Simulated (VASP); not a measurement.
# HfGa2As2 (P6/mmm) in VASP: further runs, part 2 of 2

VASP 6.6.1. Earlier steps stand in the parts before.

## (3) Single point, PBE

This run uses another cell than the first one, of 28.26 Å³/atom.

Contents of INCAR:

```
ALGO = Normal
EDIFF = 1E-6
ENCUT = 520
GGA = PE
ISIF = 2
ISMEAR = 0
LASPH = T
LCHARG = F
LREAL = F
LWAVE = F
NBANDS = 31
NELM = 80
PREC = Accurate
SIGMA = 0.1
```

Contents of KPOINTS:

```
k-points
0
Gamma
  6 6 2
```

Contents of POSCAR:

```
HfGa2As2
1.0
    4.1992120237      0.0000000000      0.0000000000
   -2.0996060118      3.6366242884      0.0000000000
    0.0000000000      0.0000000000      9.2541847623
Hf Ga As
1 2 2
Direct
    0.0000000000      0.0000000000      0.5000000000
    0.0000000000      0.0000000000      0.7977524457
    0.0000000000      0.0000000000      0.2022475543
    0.3333333333      0.6666666667      0.0000000000
    0.6666666667      0.3333333333      0.0000000000
```

Potentials or basis: VASP PAW PBE potentials, release 64 (Hf_pv, Ga_d, As).

Started as:

```bash
$ cat potpaw_PBE.64/Hf_pv/POTCAR potpaw_PBE.64/Ga_d/POTCAR potpaw_PBE.64/As/POTCAR > POTCAR
$ mpirun -np 1 vasp_std > vasp.out
```

OUTCAR:

```text
EDIFF = 1E-6
   ENCUT = 520
   GGA = PE
   ISIF = 2
   ISMEAR = 0
   LASPH = T
   LREAL = F
   NELM = 80
   PREC = Accurate

 ion  position               nearest neighbor table
   1  0.000  0.000  0.500-   2 2.76   3 2.76
   2  0.000  0.000  0.798-   1 2.76
   3  0.000  0.000  0.202-   1 2.76
   4  0.333  0.667  0.000-   5 2.42   5 2.42   5 2.42
   5  0.667  0.333  0.000-   4 2.42   4 2.42   4 2.42

  LATTYP: Found a hexagonal cell.
 ALAT       =     4.1992120237
 C/A-ratio  =     2.2037907850

  Lattice vectors:

 A1 = (   4.1992120237,   0.0000000000,   0.0000000000)
 A2 = (  -2.0996060118,   3.6366242884,   0.0000000000)
 A3 = (   0.0000000000,   0.0000000000,   9.2541847623)

Analysis of symmetry for initial positions (statically):
=====================================================================
 Subroutine PRICEL returns:
 Original cell was already a primitive cell.

 Routine SETGRP: Setting up the symmetry group for a
 hexagonal supercell.

 Subroutine GETGRP returns: Found 24 space group operations
 (whereof 24 operations were pure point group operations)
 out of a pool of 24 trial point group operations.

The static configuration has the point symmetry D_6h.

Analysis of symmetry for dynamics (positions and initial velocities):
=====================================================================
 Subroutine PRICEL returns:
 Original cell was already a primitive cell.

 Routine SETGRP: Setting up the symmetry group for a
 hexagonal supercell.

 Subroutine GETGRP returns: Found 24 space group operations
 (whereof 24 operations were pure point group operations)
 out of a pool of 24 trial point group operations.
[... 110 lines left out ...]
   EFERMI =   0.00;   METHOD = LEGACY
   ISMEAR =     0;   SIGMA  =   0.10  broadening in eV -4-tet -1-fermi 0-gaus
   EFERMI_NEDOS =   21; number of points for ismear=-14 and -15
   IALGO  =     38    algorithm
   IMIX   =      4    mixing-type and parameters
     AMIX     =   0.40;   BMIX     =  1.00
     AMIX_MAG =   1.60;   BMIX_MAG =  1.00
  volume/ion in A,a.u.               =      28.26       190.74
  Fermi-wavevector in a.u.,A,eV,Ry     =   1.126141  2.128097 17.254810  1.268193
  Thomas-Fermi vector in A             =   2.262821
   LORBIT       =      0    0 simple, 1 ext, 2 COOP (PROOUT), +10 PAW based schemes
   GGA     = PE    functional components
   LHFCALC =     F    Hartree Fock is set to
   AEXX    =    0.0000 exact exchange contribution
   IVDW    =     0    specifies the selected vdW correction
   LEPSILON=     F    determine dielectric tensor
   LRPA    =     F    only Hartree local field effects (RPA)
 non-spin polarized calculation
 Gauss-broadening in eV      SIGMA  =   0.10
  energy-cutoff  :      520.00
  volume of cell :      141.32
 maximum number of plane-waves:      3862
 NGX is ok and might be reduce to    32

 number of electron      46.0000019 magnetization

 Free energy of the ion-electron system (eV)
  ---------------------------------------------------
  ext. energy  EPLUGINS =         0.00000000
  ---------------------------------------------------
  free energy    TOTEN  =       -20.34528754 eV

  energy without entropy =      -20.32753737  energy(sigma->0) =      -20.33641246

 E-fermi :   3.0175     XC(G=0):  -9.1129

 val. band max:        2.9706806705   @ k =   0.3333   0.1667   0.0000
 cond. band min:       3.0222054143   @ k =   0.0000   0.0000   0.0000
 fundamental gap:      0.0515247437
 Fermi energy:         3.0175447747

 k-point     1 :       0.0000    0.0000    0.0000
  band No.  band energies     occupation
      1     -29.2744      2.00000
      2     -29.2744      2.00000
      3     -29.0684      2.00000
      4     -11.9456      2.00000
      5     -11.8758      2.00000
      6     -11.8758      2.00000
[... 465 lines left out ...]
     30       6.0469      0.00000
     31       6.0470      0.00000

------------------------ aborting loop because EDIFF is reached ----------------------------------------

  FORCE on cell =-STRESS in cart. coord.  units (eV):
  Direction    XX          YY          ZZ          XY          YZ          ZX
  --------------------------------------------------------------------------------------
  -------------------------------------------------------------------------------------
  Total        0.0650112      0.0650112     -0.1116134      0.0000000     -0.0000000      0.0000000
  in kB        0.7370459      0.7370459     -1.2653847      0.0000000     -0.0000000      0.0000000
  external PRESSURE =       0.0695690 kB  Pullay stress =       0.0000000 kB

 VOLUME and BASIS-vectors are now :
 -----------------------------------------------------------------------------
  energy-cutoff  :      520.00
  volume of cell :      141.32
      direct lattice vectors                 reciprocal lattice vectors
     4.199212024  0.000000000  0.000000000     0.238139916  0.137490145  0.000000000
    -2.099606012  3.636624288  0.000000000     0.000000000  0.274980290  0.000000000
     0.000000000  0.000000000  9.254184762     0.000000000  0.000000000  0.108059221

 POSITION                                       TOTAL-FORCE (eV/Angst)
 -----------------------------------------------------------------------------------
      0.00000      0.00000      4.62709         0.000000      0.000000      0.000000
      0.00000      0.00000      7.38255         0.000000     -0.000000     -0.041167
      0.00000      0.00000      1.87164        -0.000000      0.000000      0.041167
     -0.00000      2.42442      0.00000         0.000000      0.000000      0.000000
      2.09961      1.21221      0.00000         0.000000      0.000000      0.000000
 -----------------------------------------------------------------------------------
    total drift:                                0.000000      0.000000      0.000000

  FREE ENERGIE OF THE ION-ELECTRON SYSTEM (eV)
  ---------------------------------------------------
  free  energy   TOTEN  =       -20.3452875402 eV

  energy  without entropy=      -20.3275373704  energy(sigma->0) =      -20.33641246
```

It took 59 s on 1 thread of Oxide Virtual Turin-like, shared host; peak memory 0.25 GiB.

What came out:

```
Free energy            : -20.3453 eV
Pressure               : 0.0 GPa
Largest force          : 0.041 eV/Å
Band gap on the k mesh : zero (bands 23 and 24 overlap by 0.57 eV)
```

Forces in eV/Å, atoms in the order of the input:
```
Hf   0.000  0.000  0.000
Ga   0.000  0.000 -0.041
Ga   0.000  0.000  0.041
As   0.000  0.000  0.000
As   0.000  0.000  0.000
```

Caveat: spin-orbit coupling is left out, which moves the levels of the heavy elements.

## (4) Relaxation of cell and atoms, PBE

Contents of INCAR:

```
PREC = Accurate
ENCUT = 600
EDIFF = 1E-6
ISMEAR = 0
SIGMA = 0.1
LREAL = False
LASPH = True
NELM = 100
ALGO = Normal
ISIF = 3
LWAVE = False
LCHARG = False
GGA = PE
IBRION = 2
NSW = 90
EDIFFG = -0.04
```

Contents of KPOINTS:

```
regular mesh
0
Gamma
  6 6 2
```

Contents of POSCAR:

```
HfGa2As2
1.0
    4.0962024200      0.0000000000      0.0000000000
   -2.0481012100      3.5474153600      0.0000000000
    0.0000000000      0.0000000000      7.4969403700
Hf Ga As
1 2 2
Direct
    0.0000000000      0.0000000000      0.5000000000
    0.0000000000      0.0000000000      0.8564207700
    0.0000000000      0.0000000000      0.1435792300
    0.3333333300      0.6666666700      0.0000000000
    0.6666666700      0.3333333300      0.0000000000
```

Started as:

```bash
$ cat potpaw_PBE.64/Hf_pv/POTCAR potpaw_PBE.64/Ga_d/POTCAR potpaw_PBE.64/As/POTCAR > POTCAR
$ mpirun -np 1 vasp_std > vasp.out
```

It took 10 min on 1 thread of Oxide Virtual Turin-like, shared host; peak memory 0.28 GiB.

Results (log left out):

- Free energy: -20.3399 eV
- Relaxed volume: 28.26 Å³/atom
- Relaxed cell: a = 4.201 Å, b = 4.201 Å, c = 9.247 Å, α = 90.00°, β = 90.00°, γ = 120.00°
- Space group after relaxing (to 0.1 Å): P6/mmm (No. 191)
- Energy gained by relaxing: 685.3 meV/atom
- Ionic steps: 21
- Pressure after relaxing: 0.0 GPa
- Largest force after relaxing: 0.040 eV/Å
- Band gap on the k mesh: zero (bands 23 and 24 overlap by 0.57 eV)

Forces on the atoms (eV/Å):
```
Hf   0.000  0.000  0.000
Ga   0.000  0.000  0.040
Ga   0.000  0.000 -0.040
As   0.000  0.000  0.000
As   0.000  0.000  0.000
```

Step by step:
| step | energy change (eV) | largest force (eV/Å) | pressure (GPa) | volume (Å³) |
| --- | --- | --- | --- | --- |
| 1 | 0.0000 | 6.3725 | 27.32 | 108.94 |
| 2 | -2.3551 | 0.8296 | -5.18 | 178.63 |
| 3 | -3.1937 | 0.0206 | 0.03 | 145.01 |
| 4 | -3.1931 | 0.0205 | -0.24 | 145.80 |
| 5 | -3.2147 | 0.1704 | -0.42 | 145.87 |
| 6 | -3.2295 | 0.4300 | -0.73 | 145.90 |
| 7 | -3.2495 | 0.4590 | -0.39 | 144.19 |
| 8 | -3.2925 | 0.5516 | 0.81 | 139.06 |
| 9 | -3.1601 | 0.6114 | 5.09 | 128.84 |
| 10 | -3.2992 | 0.5410 | 1.27 | 137.53 |
| 11 | -3.3124 | 0.4655 | 1.25 | 137.36 |
| 12 | -3.3355 | 0.3225 | 1.36 | 136.84 |
| 13 | -3.3714 | 0.3410 | 2.01 | 135.66 |
| 14 | -3.1723 | 0.2973 | 4.17 | 132.83 |
| 15 | -3.3835 | 0.1572 | 2.21 | 135.20 |
| 16 | -3.4203 | 0.0398 | 0.51 | 139.84 |
| 17 | -3.4206 | 0.0567 | 0.35 | 140.34 |
| 18 | -3.4248 | 0.0629 | 0.18 | 140.70 |
| 19 | -3.4259 | 0.0683 | 0.09 | 140.96 |
| 20 | -3.4260 | 0.0691 | 0.09 | 141.00 |
| 21 | -3.4265 | 0.0395 | 0.00 | 141.31 |

Final structure:
```
CELL_PARAMETERS angstrom
4.20067 0.00000 0.00000
-2.10033 3.63789 0.00000
0.00000 0.00000 9.24729
ATOMIC_POSITIONS crystal
Hf 0.00000 0.00000 0.50000
Ga 0.00000 0.00000 0.79672
Ga 0.00000 0.00000 0.20328
As 0.33333 0.66667 0.00000
As 0.66667 0.33333 0.00000
```

Levels at points of the mesh, in eV from the Fermi level:
```
           k point  band 21  band 22  band 23  band 24  band 25  band 26
(0.00, 0.00, 0.00)    -1.90    -0.49    -0.49     0.01     0.80     0.80
(0.50, 0.00, 0.00)    -0.60    -0.51    -0.46    -0.06     0.52     2.14
(0.00, 0.00, 0.50)    -1.49    -0.55    -0.55     0.72     0.80     0.80
(0.50, 0.00, 0.50)    -1.63    -0.89    -0.64     0.43     0.80     1.17
```

Caveat: the k points lie up to 0.34 Å⁻¹ apart in the final cell, too coarse for converged energies and pressures of a metal; the volume moved by over 15 % at a fixed basis, so the end points are rough; spin-orbit coupling is left out, which moves the levels of the heavy elements.

## (5) Single point, PBE

This run uses another cell than the first one, of 28.35 Å³/atom.

Contents of INCAR:

```
SYSTEM = HfGa2As2
ALGO = Fast ; EDIFF = 1E-6
ENCUT = 520 ; GGA = PE
ISIF = 2 ; ISMEAR = 0
LASPH = .True. ; LCHARG = .False.
LREAL = .False. ; LWAVE = .False.
NBANDS = 31 ; NELM = 100
PREC = Accurate ; SIGMA = 0.1
```

Contents of KPOINTS:

```
k-points
0
Gamma
  12 12 4
  0 0 0
```

Contents of POSCAR:

```
HfGa2As2
1.0
    4.3285954507      0.0000000000      0.0000000000
   -2.1642977253      3.7486736230      0.0000000000
    0.0000000000      0.0000000000      8.7369794606
Hf Ga As
1 2 2
Direct
    0.0000000000      0.0000000000      0.5000000000
    0.0000000000      0.0000000000      0.8159245605
    0.0000000000      0.0000000000      0.1840754395
    0.3333333333      0.6666666667      0.0000000000
    0.6666666667      0.3333333333      0.0000000000
```

Potentials or basis: VASP PAW PBE potentials, release 64 (Hf_pv, Ga_d, As).

Started as:

```bash
$ cat potpaw_PBE.64/Hf_pv/POTCAR potpaw_PBE.64/Ga_d/POTCAR potpaw_PBE.64/As/POTCAR > POTCAR
$ mpirun -np 1 vasp_std > vasp.out
```

OUTCAR:

```text
SYSTEM = HfGa2As2
   EDIFF = 1E-6
   ENCUT = 520
   GGA = PE
   ISIF = 2
   ISMEAR = 0
   LASPH = .True.
   LREAL = .False.
   NELM = 100
   PREC = Accurate

 ion  position               nearest neighbor table
   1  0.000  0.000  0.500-   2 2.76   3 2.76
   2  0.000  0.000  0.816-   1 2.76
   3  0.000  0.000  0.184-   1 2.76
   4  0.333  0.667  0.000-   5 2.50   5 2.50   5 2.50
   5  0.667  0.333  0.000-   4 2.50   4 2.50   4 2.50

  LATTYP: Found a hexagonal cell.
 ALAT       =     4.3285954507
 C/A-ratio  =     2.0184328982

  Lattice vectors:

 A1 = (   4.3285954507,   0.0000000000,   0.0000000000)
 A2 = (  -2.1642977253,   3.7486736230,   0.0000000000)
 A3 = (   0.0000000000,   0.0000000000,   8.7369794606)

Analysis of symmetry for initial positions (statically):
=====================================================================
 Subroutine PRICEL returns:
 Original cell was already a primitive cell.

 Routine SETGRP: Setting up the symmetry group for a
 hexagonal supercell.

 Subroutine GETGRP returns: Found 24 space group operations
 (whereof 24 operations were pure point group operations)
 out of a pool of 24 trial point group operations.

The static configuration has the point symmetry D_6h.

Analysis of symmetry for dynamics (positions and initial velocities):
=====================================================================
 Subroutine PRICEL returns:
 Original cell was already a primitive cell.

 Routine SETGRP: Setting up the symmetry group for a
 hexagonal supercell.

 Subroutine GETGRP returns: Found 24 space group operations
 (whereof 24 operations were pure point group operations)
 out of a pool of 24 trial point group operations.

The dynamic configuration has the point symmetry D_6h.

 Subroutine INISYM returns: Found 24 space group operations
 (whereof 24 operations are pure point group operations),
[... 121 lines left out ...]
     AMIX     =   0.40;   BMIX     =  1.00
     AMIX_MAG =   1.60;   BMIX_MAG =  1.00
  volume/ion in A,a.u.               =      28.35       191.34
  Fermi-wavevector in a.u.,A,eV,Ry     =   1.124947  2.125842 17.218256  1.265506
  Thomas-Fermi vector in A             =   2.261622
   LORBIT       =      0    0 simple, 1 ext, 2 COOP (PROOUT), +10 PAW based schemes
   GGA     = PE    functional components
   LHFCALC =     F    Hartree Fock is set to
   AEXX    =    0.0000 exact exchange contribution
   IVDW    =     0    specifies the selected vdW correction
   LEPSILON=     F    determine dielectric tensor
   LRPA    =     F    only Hartree local field effects (RPA)
 non-spin polarized calculation
 RMM-DIIS sequential band-by-band and
 Gauss-broadening in eV      SIGMA  =   0.10
  energy-cutoff  :      520.00
  volume of cell :      141.77
 maximum number of plane-waves:      3839
   NGX = 17   NGY = 17   NGZ = 33

 number of electron      45.9999985 magnetization

 Free energy of the ion-electron system (eV)
  ---------------------------------------------------
  ext. energy  EPLUGINS =         0.00000000
  ---------------------------------------------------
  free energy    TOTEN  =       -20.28756026 eV

  energy without entropy =      -20.27018161  energy(sigma->0) =      -20.27887094

 E-fermi :   2.9702     XC(G=0):  -9.0617

 val. band max:        2.9577974520   @ k =   0.2500   0.2500   0.2500
 cond. band min:       2.9717519524   @ k =   0.3333   0.0000   0.5000
 fundamental gap:      0.0139545004
 Fermi energy:         2.9701838553

 k-point     1 :       0.0000    0.0000    0.0000
  band No.  band energies     occupation
      1     -29.5110      2.00000
      2     -29.5110      2.00000
      3     -29.2678      2.00000
      4     -11.8789      2.00000
      5     -11.8580      2.00000
      6     -11.8580      2.00000
[... 805 lines left out ...]
     30       5.4432      0.00000
     31       5.6218      0.00000

 [... further k-points ...]

------------------------ aborting loop because EDIFF is reached ----------------------------------------

  FORCE on cell =-STRESS in cart. coord.  units (eV):
  Direction    XX          YY          ZZ          XY          YZ          ZX
  --------------------------------------------------------------------------------------
  -------------------------------------------------------------------------------------
  Total        0.1810897      0.1810897     -0.0324716      0.0000000     -0.0000000      0.0000000
  in kB        2.0465312      2.0465312     -0.3669681      0.0000000     -0.0000000      0.0000000
  external PRESSURE =       1.2420315 kB  Pullay stress =       0.0000000 kB

 VOLUME and BASIS-vectors are now :
 -----------------------------------------------------------------------------
  energy-cutoff  :      520.00
  volume of cell :      141.77
      direct lattice vectors                 reciprocal lattice vectors
     4.328595451  0.000000000  0.000000000     0.231021820  0.133380510  0.000000000
    -2.164297725  3.748673623  0.000000000     0.000000000  0.266761020  0.000000000
     0.000000000  0.000000000  8.736979461     0.000000000  0.000000000  0.114456032

 POSITION                                       TOTAL-FORCE (eV/Angst)
 -----------------------------------------------------------------------------------
      0.00000      0.00000      4.36849         0.000000     -0.000000     -0.000000
      0.00000      0.00000      7.12872         0.000000      0.000000     -0.033266
      0.00000      0.00000      1.60826        -0.000000     -0.000000      0.033266
     -0.00000      2.49912      0.00000         0.000000      0.000000     -0.000000
      2.16430      1.24956      0.00000        -0.000000     -0.000000     -0.000000
 -----------------------------------------------------------------------------------
    total drift:                                0.000000      0.000000      0.000000

  FREE ENERGIE OF THE ION-ELECTRON SYSTEM (eV)
  ---------------------------------------------------
  free  energy   TOTEN  =       -20.2875602616 eV

  energy  without entropy=      -20.2701816111  energy(sigma->0) =      -20.27887094
```

Run time: 4.5 min. Hardware: 1 thread of Oxide Virtual Turin-like, shared host; peak memory 0.39 GiB.

Results:

```
Free energy            : -20.2876 eV
Pressure               : 0.1 GPa
Largest force          : 0.033 eV/Å
Band gap on the k mesh : zero (bands 23 and 24 overlap by 0.72 eV)
```

Forces on the atoms (eV/Å):
```
Hf   0.000  0.000  0.000
Ga   0.000  0.000 -0.033
Ga   0.000  0.000  0.033
As   0.000  0.000  0.000
As   0.000  0.000  0.000
```

Levels at points of the mesh, in eV from the Fermi level:
```
           k point  band 21  band 22  band 23  band 24  band 25  band 26
(0.00, 0.00, 0.00)    -1.13    -1.13    -1.05    -0.33     0.66     0.66
(0.50, 0.00, 0.00)    -0.58    -0.24    -0.23     0.15     0.36     1.89
(0.00, 0.00, 0.50)    -1.29    -1.20    -1.20     0.04     0.65     0.65
(0.50, 0.00, 0.50)    -1.25    -0.67    -0.65     0.66     0.70     1.37
```

Caveat: spin-orbit coupling is left out, which moves the levels of the heavy elements.

## (6) The runs side by side

| task | cell | k mesh | cutoff (eV) | gap on the mesh (eV) | pressure (GPa) | largest force (eV/Å) |
| --- | --- | --- | --- | --- | --- | --- |
| single point | a = 4.096, b = 4.096, c = 7.497 Å, angles 90.0, 90.0, 120.0°, 5 atoms, atomic positions A | 6 × 6 × 2 | 520 | none | 27.4 | 6.37 |
| single point | a = 4.199, b = 4.199, c = 9.254 Å, angles 90.0, 90.0, 120.0°, 5 atoms, atomic positions B | 6 × 6 × 2 | 520 | none | 0.0 | 0.04 |
| relaxation of cell and atoms | relaxed from a = 4.096, b = 4.096, c = 7.497 Å, angles 90.0, 90.0, 120.0°, 5 atoms, atomic positions A | 6 × 6 × 2 | 600 | none | 0.0 | 0.04 |
| single point | a = 4.329, b = 4.329, c = 8.737 Å, angles 90.0, 90.0, 120.0°, 5 atoms, atomic positions C | 12 × 12 × 4 | 520 | none | 0.1 | 0.03 |

Alike in all rows: level PBE; potentials or basis VASP PAW PBE potentials, release 64 (Hf_pv, Ga_d, As); no spin polarisation; smearing gaussian 0.1 eV.

Caveats: some runs use coarse meshes; spin-orbit coupling is left out, which moves the levels of the heavy elements; forces of over 1 eV/Å act on the atoms, so gaps and moduli don't describe the material at rest (at least some runs); the volume moved by over 15 % at a fixed basis, so the end points are rough (at least some runs).

Absolute energies hang on the potentials; compare differences alone.

The gap in the log of VASP goes by the Fermi energy; the results here count the filled bands.